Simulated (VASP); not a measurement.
# ZnSe (P4/nmm) in VASP: elastic constants with LDA

Aim: the elastic constants of ZnSe with LDA.

All numbers are computed with VASP 6.6.1; they aren't measurements. Logs are shortened: lines on timing, memory, paths and dates and some standing lists are left out, and cuts for length are marked.

## 1. The cell of the first run

Symmetry: P4/nmm, No. 129, tetragonal system. Conventional cell: a = 4.108 Å, b = 4.108 Å, c = 6.070 Å, α = 90.00°, β = 90.00°, γ = 90.00°. Within 3.4 Å of Zn (site symmetry -4m2) lie 4 Se at 2.54 Å and 4 Zn at 2.90 Å. Se (site symmetry 4mm) has 4 Zn at 2.54 Å within 3.4 Å.

## 2. Elastic constants, LDA

INCAR

```
SYSTEM = ZnSe
PREC = Accurate
ENCUT = 600
EDIFF = 1E-8
ISMEAR = 1
SIGMA = 0.1
LREAL = .False.
LASPH = .True.
NELM = 80
ALGO = Normal
ISIF = 3
LWAVE = .False.
LCHARG = .True.
GGA = CA
NBANDS = 26
IBRION = 6
NFREE = 2
POTIM = 0.015
NSW = 1
```

KPOINTS

```
regular mesh
0
Gamma
  6 6 4
  0 0 0
```

POSCAR

```
ZnSe
1.0
    4.1077020000      0.0000000000      0.0000000000
    0.0000000000      4.1077020000      0.0000000000
    0.0000000000      0.0000000000      6.0703500000
Zn Se
2 2
Direct
    0.0000000000      0.0000000000      0.0000000000
    0.5000000000      0.5000000000      0.0000000000
    0.0000000000      0.5000000000      0.2462800000
    0.5000000000      0.0000000000      0.7537200000
```

Potentials or basis: VASP PAW LDA potentials, release 64 (Zn, Se).

Started as:

```console
> cat potpaw_LDA.64/Zn/POTCAR potpaw_LDA.64/Se/POTCAR > POTCAR
> mpirun -np 1 vasp_std > vasp.out
```

OUTCAR:

```text
SYSTEM = ZnSe
   PREC = Accurate
   ENCUT = 600
   EDIFF = 1E-8
   ISMEAR = 1
   LREAL = .False.
   LASPH = .True.
   NELM = 80
   ISIF = 3
   GGA = CA
   IBRION = 6
   NFREE = 2
   POTIM = 0.015
   NSW = 1

 ion  position               nearest neighbor table
   1  0.000  0.000  0.000-   3 2.54   4 2.54   3 2.54   4 2.54   2 2.90   2 2.90   2 2.90   2 2.90

   2  0.500  0.500  0.000-   3 2.54   4 2.54   4 2.54   3 2.54   1 2.90   1 2.90   1 2.90   1 2.90

   3  0.000  0.500  0.246-   1 2.54   2 2.54   1 2.54   2 2.54
   4  0.500  0.000  0.754-   1 2.54   2 2.54   2 2.54   1 2.54

  LATTYP: Found a simple tetragonal cell.
 ALAT       =     4.1077020000
 C/A-ratio  =     1.4777970749

  Lattice vectors:

 A1 = (   4.1077020000,   0.0000000000,   0.0000000000)
 A2 = (   0.0000000000,   4.1077020000,   0.0000000000)
 A3 = (   0.0000000000,   0.0000000000,   6.0703500000)

Analysis of symmetry for initial positions (statically):
=====================================================================
 Subroutine PRICEL returns:
 Original cell was already a primitive cell.

 Routine SETGRP: Setting up the symmetry group for a
 simple tetragonal supercell.

 Subroutine GETGRP returns: Found 16 space group operations
 (whereof  8 operations were pure point group operations)
 out of a pool of 16 trial point group operations.

The static configuration has the point symmetry D_2d.
 The point group associated with its full space group is D_4h.

Analysis of symmetry for dynamics (positions and initial velocities):
=====================================================================
 Subroutine PRICEL returns:
 Original cell was already a primitive cell.

 Routine SETGRP: Setting up the symmetry group for a
 simple tetragonal supercell.

 Subroutine GETGRP returns: Found 16 space group operations
 (whereof  8 operations were pure point group operations)
 out of a pool of 16 trial point group operations.

The dynamic configuration has the point symmetry D_2d.
 The point group associated with its full space group is D_4h.

 Subroutine INISYM returns: Found 16 space group operations
 (whereof  8 operations are pure point group operations),
 and found     1 'primitive' translations

----------------------------------------------------------------------------------------

                                     Primitive cell

  volume of cell :     102.4263

  direct lattice vectors                    reciprocal lattice vectors
     4.107702000  0.000000000  0.000000000     0.243445118  0.000000000  0.000000000
     0.000000000  4.107702000  0.000000000     0.000000000  0.243445118  0.000000000
     0.000000000  0.000000000  6.070350000     0.000000000  0.000000000  0.164735147

  length of vectors
     4.107702000  4.107702000  6.070350000     0.243445118  0.243445118  0.164735147

  position of ions in fractional coordinates (direct lattice)
     0.000000000  0.000000000  0.000000000
     0.500000000  0.500000000  0.000000000
     0.000000000  0.500000000  0.246280000
     0.500000000  0.000000000  0.753720000

  ion indices of the primitive-cell ions
   primitive index   ion index
[... 122 lines left out ...]
  ext. energy  EPLUGINS =         0.00000000
  ---------------------------------------------------
  free energy    TOTEN  =       -13.83829528 eV

  energy without entropy =      -13.83873317  energy(sigma->0) =      -13.83844124

------------------------ aborting loop because EDIFF is reached ----------------------------------------

  FORCE on cell =-STRESS in cart. coord.  units (eV):
  Direction    XX          YY          ZZ          XY          YZ          ZX
  --------------------------------------------------------------------------------------
  -------------------------------------------------------------------------------------
  Total       -3.0273452     -3.0273452     -2.5479740      0.0000000      0.0000000      0.0000000
  in kB      -47.3544658    -47.3544658    -39.8560243      0.0000000      0.0000000      0.0000000
  external PRESSURE =     -44.8549853 kB  Pullay stress =       0.0000000 kB
[... 95 lines left out ...]
  FREE ENERGIE OF THE ION-ELECTRON SYSTEM (eV)
  ---------------------------------------------------
  free  energy   TOTEN  =       -13.8774893620 eV

  energy  without entropy=      -13.8779819174  energy(sigma->0) =      -13.87765355

[... ionic steps 4 to 18 ...]

--------------------------------------- Ionic step       19  -------------------------------------------

 number of electron      35.9999992 magnetization

------------------------ aborting loop because EDIFF is reached ----------------------------------------
[... 71 lines left out ...]
--------------------------------------- Ionic step       21  -------------------------------------------

 number of electron      35.9999992 magnetization

 Free energy of the ion-electron system (eV)
  ---------------------------------------------------
  ext. energy  EPLUGINS =         0.00000000
  ---------------------------------------------------
  free energy    TOTEN  =       -13.84610254 eV

  energy without entropy =      -13.84653102  energy(sigma->0) =      -13.84624537

 E-fermi :   0.5824     XC(G=0):  -9.0575

 val. band max:        0.5250240603   @ k =   0.0000   0.0000   0.0000
 cond. band min:       2.2634964945   @ k =   0.0000   0.0000   0.0000
 fundamental gap:      1.7384724342
 Fermi energy:         0.5824396158

 k-point     1 :       0.0000    0.0000    0.0000
  band No.  band energies     occupation
      1     -12.4107      2.00000
      2     -11.4809      2.00000
      3      -6.3299      2.00000
      4      -6.3079      2.00000
      5      -6.2386      2.00000
      6      -6.2386      2.00000
[... 685 lines left out ...]
     25       9.1181      0.00000
     26       9.1479      0.00000

 [... further k-points ...]

------------------------ aborting loop because EDIFF is reached ----------------------------------------

  FORCE on cell =-STRESS in cart. coord.  units (eV):
  Direction    XX          YY          ZZ          XY          YZ          ZX
  --------------------------------------------------------------------------------------
  -------------------------------------------------------------------------------------
  Total       -2.9138897     -2.9138897     -2.3452245      0.0000000      0.0000000      0.0000000
  in kB      -45.5797664    -45.5797664    -36.6845680      0.0000000      0.0000000      0.0000000
  external PRESSURE =     -42.6147003 kB  Pullay stress =       0.0000000 kB
[... 19 lines left out ...]
  FREE ENERGIE OF THE ION-ELECTRON SYSTEM (eV)
  ---------------------------------------------------
  free  energy   TOTEN  =       -13.8461025390 eV

  energy  without entropy=      -13.8465310197  energy(sigma->0) =      -13.84624537

 INTERNAL STRAIN TENSORS FROM STRAINED CELLS
 ============================================

 INTERNAL STRAIN TENSOR FOR ION    1 for displacements in x,y,z  (eV/Angst):
          X           Y           Z          XY          YZ          ZX
  --------------------------------------------------------------------------------
  x     0.00000     0.00000     0.00000     0.00000     0.00000    -3.76258
  y     0.00000     0.00000    -0.00000     0.00000     3.76271     0.00000
  z    -1.08295     1.08317     0.00000    -0.00001    -0.00004     0.00006

 INTERNAL STRAIN TENSORS FROM DISPLACED ATOMS
 ============================================

 INTERNAL STRAIN TENSOR FOR ION    1 for displacements in x,y,z  (eV/Angst):
          X           Y           Z          XY          YZ          ZX
  --------------------------------------------------------------------------------
  x     0.00000     0.00000     0.00000     0.00000     0.00000    -3.77348
  y     0.00000     0.00000     0.00000     0.00000     3.77348     0.00000
  z    -1.07899     1.07899     0.00000     0.00000     0.00000     0.00000

 INTERNAL STRAIN TENSOR FOR ION    4 for displacements in x,y,z  (eV/Angst):
          X           Y           Z          XY          YZ          ZX
  --------------------------------------------------------------------------------
  x     0.00000     0.00000     0.00000     0.00000     0.00000     5.30536
  y     0.00000     0.00000     0.00000     0.00000     5.30536     0.00000
  z     7.15673     7.15673    13.24939     0.00000     0.00000     0.00000

 Eigenvectors and eigenvalues of the dynamical matrix
 ----------------------------------------------------

   1 f  =    7.073768 THz    44.445793 2PiTHz  235.955493 cm-1    29.254739 meV
             X         Y         Z           dx          dy          dz
      0.000000  0.000000  0.000000    -0.000000    0.000000    0.523284
      2.053851  2.053851  0.000000     0.000000   -0.000000    0.523284
      0.000000  2.053851  1.495006    -0.000000   -0.000000   -0.475577
      2.053851  0.000000  4.575344     0.000000    0.000000   -0.475577
[... 71 lines left out ...]
  12 f/i=    0.011905 THz     0.074803 2PiTHz    0.397118 cm-1     0.049236 meV
             X         Y         Z           dx          dy          dz
      0.000000  0.000000  0.000000    -0.008613   -0.477484    0.000000
      2.053851  2.053851  0.000000    -0.008613   -0.477484    0.000000
      0.000000  2.053851  1.495006    -0.009405   -0.521389    0.000000
      2.053851  0.000000  4.575344    -0.009405   -0.521389    0.000000

--------------------------------------------------------------------------------------------------------

 ELASTIC MODULI CONTR FROM IONIC RELAXATION (kBar)
 Direction    XX          YY          ZZ          XY          YZ          ZX
 --------------------------------------------------------------------------------
 XX        -204.7687   -181.8649   -357.8912      0.0000     -0.0000      0.0000
 YY        -181.8649   -204.7687   -357.8912      0.0000     -0.0000      0.0000
 ZZ        -357.8912   -357.8912   -662.5711      0.0000     -0.0000      0.0000
 XY           0.0000      0.0000      0.0000      0.0000      0.0000      0.0000
 YZ          -0.0000     -0.0000     -0.0000      0.0000   -252.1265      0.0000
 ZX           0.0000      0.0000      0.0000      0.0000      0.0000   -252.1265
 --------------------------------------------------------------------------------

 TOTAL ELASTIC MODULI (kBar)
 Direction    XX          YY          ZZ          XY          YZ          ZX
 --------------------------------------------------------------------------------
 XX         659.3349     57.1372     -8.2279      0.0000     -0.0000      0.0000
 YY          57.1372    659.3349     -8.2279      0.0000     -0.0000      0.0000
 ZZ          -8.2279     -8.2279    -43.2019      0.0000     -0.0000      0.0000
 XY           0.0000      0.0000      0.0000    135.7375      0.0000      0.0000
 YZ          -0.0000     -0.0000     -0.0000      0.0000      4.3594      0.0000
 ZX           0.0000      0.0000      0.0000      0.0000      0.0000      4.3593
 --------------------------------------------------------------------------------
```

It took 14 min on 1 thread of Intel Xeon 6975P-C (Granite Rapids), shared host; peak memory 0.4 GiB.

What came out:

```yaml
Voigt_bulk_modulus: 11 GPa
Highest_phonon_frequency_at_Γ_LO-TO_splitting_left_out: 236 cm⁻¹
```

Phonon frequencies in cm⁻¹ (negative: imaginary):
```csv
q point,frequencies
"(0.000, 0.000, 0.000)",0 0 0 77 77 115 126 126 164 164 169 236
```

Elastic tensor in Voigt notation (GPa, in the Cartesian axes of the cell as first typed):
```
61  1 -5  0  0  0
 1 61 -5  0  0  0
-5 -5 -8  0  0  0
 0  0  0  0  0  0
 0  0  0  0  0  0
 0  0  0  0  0 14
```

Clamped-ion elastic tensor (GPa):
```
82 19 31  0  0  0
19 82 31  0  0  0
31 31 58  0  0  0
 0  0  0 26  0  0
 0  0  0  0 26  0
 0  0  0  0  0 14
```

Pressure term: the pressures along x, y and z are −4.7, −4.7 and −4.0 GPa, from OUTCAR's first "in kB" line. With IBRION = 6, VASP's tables follow a convention in which the nine constants of the upper-left block (C11, C12, …, C33) lack the cell's pressure, while stability, moduli and sound speeds follow from the slopes of stress against strain, which include it. So each of those nine had the mean of the pressures along its two axes added, and the others, such as C44, are unchanged. For a stress that isn't hydrostatic this is approximate, and the constants may still be off by about 0.75 GPa. That makes C11 61 GPa in place of 66, and the Voigt bulk modulus 11 GPa in place of 15. The table in the OUTCAR excerpt is as VASP printed it.

Caveat: the cell is under stress, which shifts elastic constants; the elastic tensor has a negative eigenvalue, so either the cell is unstable as it stands or the mesh is too thin.
